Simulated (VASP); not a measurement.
# AcAs (F-43m) in VASP: a series of runs

AcAs is run at these levels: PBE; tasks: single point.

Program: VASP 6.6.1. These are calculated values, not measurements. Logs are shortened: lines on timing, memory, paths and dates and some standing lists are left out, and cuts for length are marked.

## (1) The cell of the first run

Symmetry: F-43m, No. 216, cubic system. The conventional cell has a = 7.352 Å, b = 7.352 Å, c = 7.352 Å, α = 90.00°, β = 90.00°, γ = 90.00°. Ac (site symmetry -43m) has 4 As at 3.18 Å within 4.2 Å. Within 4.2 Å of As (site symmetry -43m) lie 4 Ac at 3.18 Å.

## (2) Single point, PBE (49.68 Å³/atom)

The input, INCAR:

```
SYSTEM = AcAs
PREC = Accurate
ENCUT = 500
EDIFF = 1E-6
ISMEAR = 0
SIGMA = 0.05
LREAL = .False.
LASPH = .True.
NELM = 200
ALGO = Normal
ISIF = 2
LWAVE = .False.
LCHARG = .False.
GGA = PE
NBANDS = 15
GGA_COMPAT = .False.
LMAXMIX = 6
```

The input, KPOINTS:

```
Automatic mesh
0
Gamma
  4 4 4
  0 0 0
```

The input, POSCAR:

```
AcAs
1.0
    0.0000000000      3.6760654330      3.6760654330
    3.6760654330      0.0000000000      3.6760654330
    3.6760654330      3.6760654330      0.0000000000
Ac As
1 1
Direct
    0.0000000000      0.0000000000      0.0000000000
    0.2500000000      0.2500000000      0.2500000000
```

Potentials or basis: VASP PAW PBE potentials, release 64 (Ac, As).

On the command line:

```
> cat potpaw_PBE.64/Ac/POTCAR potpaw_PBE.64/As/POTCAR > POTCAR
> mpirun -np 1 vasp_std > vasp.out
```

OUTCAR:

```text
SYSTEM = AcAs
   PREC = Accurate
   ENCUT = 500
   EDIFF = 1E-6
   ISMEAR = 0
   LREAL = .False.
   LASPH = .True.
   NELM = 200
   ISIF = 2
   GGA = PE

 ion  position               nearest neighbor table
   1  0.000  0.000  0.000-   2 3.18   2 3.18   2 3.18   2 3.18
   2  0.250  0.250  0.250-   1 3.18   1 3.18   1 3.18   1 3.18

  LATTYP: Found a face centered cubic cell.
 ALAT       =     7.3521308660

  Lattice vectors:

 A1 = (   0.0000000000,   3.6760654330,   3.6760654330)
 A2 = (   3.6760654330,   0.0000000000,   3.6760654330)
 A3 = (   3.6760654330,   3.6760654330,   0.0000000000)

Analysis of symmetry for initial positions (statically):
=====================================================================
 Subroutine PRICEL returns:
 Original cell was already a primitive cell.

 Routine SETGRP: Setting up the symmetry group for a
 face centered cubic supercell.

 Subroutine GETGRP returns: Found 24 space group operations
 (whereof 24 operations were pure point group operations)
 out of a pool of 48 trial point group operations.

The static configuration has the point symmetry T_d .

Analysis of symmetry for dynamics (positions and initial velocities):
=====================================================================
 Subroutine PRICEL returns:
 Original cell was already a primitive cell.

 Routine SETGRP: Setting up the symmetry group for a
 face centered cubic supercell.

 Subroutine GETGRP returns: Found 24 space group operations
 (whereof 24 operations were pure point group operations)
 out of a pool of 48 trial point group operations.

The dynamic configuration has the point symmetry T_d .

 Subroutine INISYM returns: Found 24 space group operations
 (whereof 24 operations are pure point group operations),
 and found     1 'primitive' translations

----------------------------------------------------------------------------------------

                                     Primitive cell

  volume of cell :      99.3527

  direct lattice vectors                    reciprocal lattice vectors
     0.000000000  3.676065433  3.676065433    -0.136014989  0.136014989  0.136014989
     3.676065433  0.000000000  3.676065433     0.136014989 -0.136014989  0.136014989
     3.676065433  3.676065433  0.000000000     0.136014989  0.136014989 -0.136014989

  length of vectors
     5.198741592  5.198741592  5.198741592     0.235584872  0.235584872  0.235584872

  position of ions in fractional coordinates (direct lattice)
     0.000000000  0.000000000  0.000000000
     0.250000000  0.250000000  0.250000000

  ion indices of the primitive-cell ions
   primitive index   ion index
                 1           1
                 2           2

----------------------------------------------------------------------------------------

 KPOINTS: Automatic mesh

Automatic generation of k-mesh.
 Grid dimensions read from file:
 generate k-points for:    4    4    4

 Generating k-lattice:

  Cartesian coordinates                     Fractional coordinates (reciprocal lattice)
    -0.034003747  0.034003747  0.034003747     0.250000000  0.000000000  0.000000000
     0.034003747 -0.034003747  0.034003747     0.000000000  0.250000000  0.000000000
     0.034003747  0.034003747 -0.034003747     0.000000000  0.000000000  0.250000000

  Length of vectors
     0.058896218  0.058896218  0.058896218

  Shift w.r.t. Gamma in fractional coordinates (k-lattice)
     0.000000000  0.000000000  0.000000000

 Subroutine IBZKPT returns following result:
 ===========================================

 Found      8 irreducible k-points:

 Following reciprocal coordinates:
            Coordinates               Weight
  0.000000  0.000000  0.000000      1.000000
  0.250000  0.000000  0.000000      8.000000
  0.500000  0.000000  0.000000      4.000000
  0.250000  0.250000  0.000000      6.000000
  0.500000  0.250000  0.000000     24.000000
 -0.250000  0.250000  0.000000     12.000000
  0.500000  0.500000  0.000000      3.000000
 -0.250000  0.500000  0.250000      6.000000
   k-points           NKPTS =      8   k-points in BZ     NKDIM =      8   number of bands    NBANDS=     15
   number of dos      NEDOS =    301   number of ions     NIONS =      2
   total plane-waves  NPLWV =  64000
   dimension x,y,z NGX =    40 NGY =   40 NGZ =   40
   dimension x,y,z NGXF=    80 NGYF=   80 NGZF=   80
   ions per type =               1   1
   NGX,Y,Z   is equivalent  to a cutoff of  12.79, 12.79, 12.79 a.u.
   NGXF,Y,Z  is equivalent  to a cutoff of  25.58, 25.58, 25.58 a.u.
 SYSTEM =  AcAs
   PREC   = accura    normal or accurate (medium, high low for compatibility)
   ISTART =      0    job   : 0-new  1-cont  2-samecut
   ICHARG =      2    charge: 1-file 2-atom 10-const
   ISPIN  =      1    spin polarized calculation?
   LNONCOLLINEAR =      F non collinear calculations
   LSORBIT =      F    spin-orbit coupling
   LASPH  =      T    aspherical Exc in radial PAW
   ENCUT  =  500.0 eV  36.75 Ry    6.06 a.u.   9.48  9.48  9.48*2*pi/ulx,y,z
   NELM   =    200;   NELMIN=  2; NELMDL= -5     # of ELM steps
   EDIFF  = 0.1E-05   stopping-criterion for ELM
   LREAL  =      F    real-space projection
   EDIFFG = 0.1E-04   stopping-criterion for IOM
   NSW    =      0    number of steps for IOM
   IBRION =     -1    ionic relax: 0-MD 1-quasi-New 2-CG
   NFREE  =      0    steps in history (QN), initial steepest desc. (CG)
   ISIF   =      2    stress and relaxation
   ISYM   =      2    0-nonsym 1-usesym 2-fastsym
   POTIM  = 0.5000    time-step for ionic-motion
   TEBEG  =    0.0;   TEEND  =   0.0 temperature during run
   PSTRESS=    0.0 pullay stress
   NELECT =      16.0000    total number of electrons
   NUPDOWN=      -1.0000    fix difference up-down
   EMIN   =  10.00;   EMAX   =-10.00  energy-range for DOS
[... 5 lines left out ...]
     AMIX     =   0.40;   BMIX     =  1.00
     AMIX_MAG =   1.60;   BMIX_MAG =  1.00
  volume/ion in A,a.u.               =      49.68       335.23
  Fermi-wavevector in a.u.,A,eV,Ry     =   0.890680  1.683141 10.793644  0.793310
  Thomas-Fermi vector in A             =   2.012402
   LORBIT       =      0    0 simple, 1 ext, 2 COOP (PROOUT), +10 PAW based schemes
   GGA     = PE    functional components
   LHFCALC =     F    Hartree Fock is set to
   AEXX    =    0.0000 exact exchange contribution
   IVDW    =     0    specifies the selected vdW correction
   LEPSILON=     F    determine dielectric tensor
   LRPA    =     F    only Hartree local field effects (RPA)
 non-spin polarized calculation
 Gauss-broadening in eV      SIGMA  =   0.05
  energy-cutoff  :      500.00
  volume of cell :       99.35
 maximum number of plane-waves:      2565
 NGX is ok and might be reduce to    40
   NGX = 19   NGY = 19   NGZ = 19

 number of electron      15.9999999 magnetization

 Free energy of the ion-electron system (eV)
  ---------------------------------------------------
  ext. energy  EPLUGINS =         0.00000000
  ---------------------------------------------------
  free energy    TOTEN  =       -10.64869395 eV

  energy without entropy =      -10.64869395  energy(sigma->0) =      -10.64869395

 E-fermi :   2.1789     XC(G=0):  -7.5497

 val. band max:        1.8472016946   @ k =  -0.2500   0.5000   0.2500
 cond. band min:       2.8458528966   @ k =   0.0000   0.0000   0.0000
 fundamental gap:      0.9986512020
 Fermi energy:         2.1788714477

 k-point     1 :       0.0000    0.0000    0.0000
  band No.  band energies     occupation
      1     -33.2266      2.00000
      2     -12.8582      2.00000
      3     -12.8582      2.00000
      4     -12.8582      2.00000
      5      -6.9669      2.00000
      6       0.9586      2.00000
      7       0.9586      2.00000
      8       0.9586      2.00000
      9       2.8459      0.00000
     10       4.8901      0.00000
     11       4.8901      0.00000
     12       6.3641      0.00000
     13       6.3641      0.00000
     14       6.3641      0.00000
     15       7.6043      0.00000

 k-point     2 :       0.2500    0.0000    0.0000
  band No.  band energies     occupation
      1     -33.2253      2.00000
      2     -12.9501      2.00000
      3     -12.8686      2.00000
      4     -12.8686      2.00000
      5      -6.7624      2.00000
      6       0.5769      2.00000
      7       1.1233      2.00000
      8       1.1233      2.00000
      9       4.1660      0.00000
     10       4.6852      0.00000
     11       4.6852      0.00000
     12       6.1759      0.00000
     13       6.7908      0.00000
     14       6.9168      0.00000
     15       6.9168      0.00000

 k-point     3 :       0.5000    0.0000    0.0000
  band No.  band energies     occupation
      1     -33.2241      2.00000
      2     -13.0371      2.00000
      3     -12.8789      2.00000
      4     -12.8789      2.00000
      5      -6.5710      2.00000
      6       0.6491      2.00000
      7       1.2615      2.00000
      8       1.2615      2.00000
      9       4.6453      0.00000
     10       5.0327      0.00000
     11       5.1620      0.00000
     12       5.1620      0.00000
     13       5.9811      0.00000
     14       5.9811      0.00000
     15       7.1898      0.00000
[... 55 lines left out ...]
 k-point     7 :       0.5000    0.5000    0.0000
  band No.  band energies     occupation
      1     -33.2232      2.00000
      2     -13.0490      2.00000
      3     -12.9086      2.00000
      4     -12.9086      2.00000
      5      -6.4330      2.00000
      6       0.1445      2.00000
      7       1.8303      2.00000
      8       1.8303      2.00000
      9       3.4281      0.00000
     10       4.6272      0.00000
     11       5.8628      0.00000
     12       5.8628      0.00000
     13       5.9204      0.00000
     14       6.7856      0.00000
     15       7.0568      0.00000

 k-point     8 :      -0.2500    0.5000    0.2500
  band No.  band energies     occupation
      1     -33.2232      2.00000
      2     -13.0252      2.00000
      3     -12.9336      2.00000
      4     -12.9092      2.00000
      5      -6.4300      2.00000
      6       0.7098      2.00000
      7       1.0060      2.00000
      8       1.8472      2.00000
      9       3.3839      0.00000
     10       4.6144      0.00000
     11       5.5502      0.00000
     12       5.8809      0.00000
     13       7.0156      0.00000
     14       7.1778      0.00000
     15       7.1816      0.00000

------------------------ aborting loop because EDIFF is reached ----------------------------------------

  FORCE on cell =-STRESS in cart. coord.  units (eV):
  Direction    XX          YY          ZZ          XY          YZ          ZX
  --------------------------------------------------------------------------------------
  -------------------------------------------------------------------------------------
  Total       -2.3203648     -2.3203648     -2.3203648     -0.0000000     -0.0000000      0.0000000
  in kB      -37.4185671    -37.4185671    -37.4185671     -0.0000000     -0.0000000      0.0000000
  external PRESSURE =     -37.4185671 kB  Pullay stress =       0.0000000 kB

 VOLUME and BASIS-vectors are now :
 -----------------------------------------------------------------------------
  energy-cutoff  :      500.00
  volume of cell :       99.35
      direct lattice vectors                 reciprocal lattice vectors
     0.000000000  3.676065433  3.676065433    -0.136014989  0.136014989  0.136014989
     3.676065433  0.000000000  3.676065433     0.136014989 -0.136014989  0.136014989
     3.676065433  3.676065433  0.000000000     0.136014989  0.136014989 -0.136014989

 POSITION                                       TOTAL-FORCE (eV/Angst)
 -----------------------------------------------------------------------------------
      0.00000      0.00000      0.00000        -0.000000     -0.000000      0.000000
      1.83803      1.83803      1.83803         0.000000      0.000000     -0.000000
 -----------------------------------------------------------------------------------
    total drift:                               -0.000000     -0.000000     -0.000000

  FREE ENERGIE OF THE ION-ELECTRON SYSTEM (eV)
  ---------------------------------------------------
  free  energy   TOTEN  =       -10.6486939480 eV

  energy  without entropy=      -10.6486939480  energy(sigma->0) =      -10.64869395
```

Wall time 30 s (1 thread of AMD EPYC 7R43 (Zen 3), shared host); peak memory 0.21 GiB.

What came out:

```
Free energy            : -10.6487 eV
Pressure               : -3.7 GPa
Band gap on the k mesh : 1.00 eV (least direct gap 1.54 eV)
```

Caveat: the cell stands under tension; spin-orbit coupling is left out, which moves the levels of the heavy elements. A k mesh can miss the band edges.

## (3) Single point, PBE (42.08 Å³/atom)

This run uses another cell than the first one, of 42.08 Å³/atom.

The input, INCAR:

```
PREC = Accurate ; ENCUT = 500
EDIFF = 1E-6 ; ISMEAR = 0
SIGMA = 0.05 ; LREAL = F
LASPH = T ; NELM = 200
ALGO = Normal ; ISIF = 2
LWAVE = F ; LCHARG = F
GGA = PE ; NBANDS = 15
GGA_COMPAT = F ; LMAXMIX = 6
```

The input, KPOINTS:

```
regular mesh
0
Gamma
  6 6 6
```

The input, POSCAR:

```
AcAs
1.0
    0.0000000000      3.4781911497      3.4781911497
    3.4781911497      0.0000000000      3.4781911497
    3.4781911497      3.4781911497      0.0000000000
Ac As
1 1
Direct
    0.0000000000      0.0000000000      0.0000000000
    0.2500000000      0.2500000000      0.2500000000
```

Potentials or basis: VASP PAW PBE potentials, release 64 (Ac, As).

On the command line:

```
> cat potpaw_PBE.64/Ac/POTCAR potpaw_PBE.64/As/POTCAR > POTCAR
> mpirun -np 1 vasp_std > vasp.out
```

Wall time 37 s (1 thread of AMD EPYC 7R43 (Zen 3), shared host); peak memory 0.18 GiB.

The run converged. Its results:

```yaml
Free_energy: -10.7803 eV
Pressure: 1.7 GPa
Band_gap_on_the_k_mesh: 1.12 eV (least direct gap 1.47 eV)
```

Levels at points of the mesh, in eV from the valence-band top:
| k point | band 5 | band 6 | band 7 | band 8 | band 9 | band 10 | band 11 | band 12 |
| --- | --- | --- | --- | --- | --- | --- | --- | --- |
| (0.00, 0.00, 0.00) | -9.20 | -1.23 | -1.23 | -1.23 | 1.12 | 3.23 | 3.23 | 4.72 |
| (0.50, 0.00, 0.00) | -8.55 | -1.32 | -0.84 | -0.84 | 2.93 | 3.35 | 3.55 | 3.55 |
| (0.50, 0.50, 0.00) | -8.31 | -2.12 | -0.01 | -0.01 | 1.52 | 3.02 | 4.37 | 4.37 |

Caveat: spin-orbit coupling is left out, which moves the levels of the heavy elements. A k mesh can miss the band edges.

## (4) Single point, PBE (41.42 Å³/atom)

This run uses another cell than the first one, of 41.42 Å³/atom.

INCAR is that of step 3.

KPOINTS is that of step 3.

The input, POSCAR:

```
AcAs
1.0
    0.0000000000      3.4599803912      3.4599803912
    3.4599803912      0.0000000000      3.4599803912
    3.4599803912      3.4599803912      0.0000000000
Ac As
1 1
Direct
    0.0000000000      0.0000000000      0.0000000000
    0.2500000000      0.2500000000      0.2500000000
```

On the command line:

```
> cat potpaw_PBE.64/Ac/POTCAR potpaw_PBE.64/As/POTCAR > POTCAR
> mpirun -np 1 vasp_std > vasp.out
```

Wall time 34 s (1 thread of AMD EPYC 7R43 (Zen 3), shared host); peak memory 0.18 GiB.

The run converged. Its results:

```
Free energy            : -10.7632 eV
Pressure               : 2.4 GPa
Band gap on the k mesh : 1.13 eV (least direct gap 1.46 eV)
```

Levels at points of the mesh, in eV from the valence-band top:
| k point | band 4 | band 5 | band 6 | band 7 | band 8 | band 9 | band 10 | band 11 | band 12 | band 13 |
| --- | --- | --- | --- | --- | --- | --- | --- | --- | --- | --- |
| (0.00, 0.00, 0.00) | -14.27 | -9.25 | -1.27 | -1.27 | -1.27 | 1.13 | 3.24 | 3.24 | 4.74 | 4.74 |
| (0.50, 0.00, 0.00) | -14.32 | -8.56 | -1.33 | -0.87 | -0.87 | 2.94 | 3.36 | 3.57 | 3.57 | 4.47 |
| (0.50, 0.50, 0.00) | -14.38 | -8.31 | -2.17 | -0.01 | -0.01 | 1.52 | 3.04 | 4.40 | 4.40 | 4.62 |

Caveat: spin-orbit coupling is left out, which moves the levels of the heavy elements. A k mesh can miss the band edges.

## (5) The runs side by side

```csv
cell,k mesh,gap on the mesh (eV),pressure (GPa)
"a = 5.199 Å, angles 60.0°, 2 atoms",4 × 4 × 4,1.00,-3.7
"a = 4.919 Å, angles 60.0°, 2 atoms",6 × 6 × 6,1.12,1.7
"a = 4.893 Å, angles 60.0°, 2 atoms",6 × 6 × 6,1.13,2.4
```

Alike in all rows: task single point; level PBE; potentials or basis VASP PAW PBE potentials, release 64 (Ac, As); no spin polarisation; cutoff (eV) 500; smearing gaussian 0.05 eV.

Caveats: spin-orbit coupling is left out, which moves the levels of the heavy elements; the cell stands under tension (at least some runs).

Absolute energies hang on the potentials; compare differences alone.
